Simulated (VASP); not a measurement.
A run of VASP 6.6.1 is set up as follows.

The input INCAR:

```
PREC = Accurate ; ENCUT = 520
EDIFF = 1E-6 ; ISMEAR = -1
SIGMA = 0.1 ; LREAL = False
LASPH = True ; NELM = 150
ALGO = Normal ; ISIF = 2
LWAVE = False ; LCHARG = True
ISPIN = 2 ; MAGMOM = 4.9
LORBIT = 11 ; LMAXMIX = 6
GGA = PS ; LELF = True
LVHAR = True ; NBANDS = 19
```

File KPOINTS:

```
Automatic mesh
0
Gamma
  10 10 10
```

The input POSCAR:

```
Gd
1.0
    0.0000000000      2.5149386660      2.5149386660
    2.5149386660      0.0000000000      2.5149386660
    2.5149386660      2.5149386660      0.0000000000
Gd
1
Direct
    0.0000000000      0.0000000000      0.0000000000
```

Potentials or basis: VASP PAW PBE potentials, release 64 (Gd).

The run is started by

```sh
$ cat potpaw_PBE.64/Gd/POTCAR > POTCAR
$ mpirun -np 1 vasp_std > vasp.out
```

(1) What does it give for the net moment?

(2) What does it give for the pressure?

## Answers

(1) 7.35 μB per cell.

(2) -0.9 GPa.

Caveat: the PAW data sets were made with another functional, which shifts forces and pressure a little.

The PBEsol single point behind this took 2.4 min on one MPI rank of Intel Xeon 8481C. The host was shared with other jobs, which can slow a run.
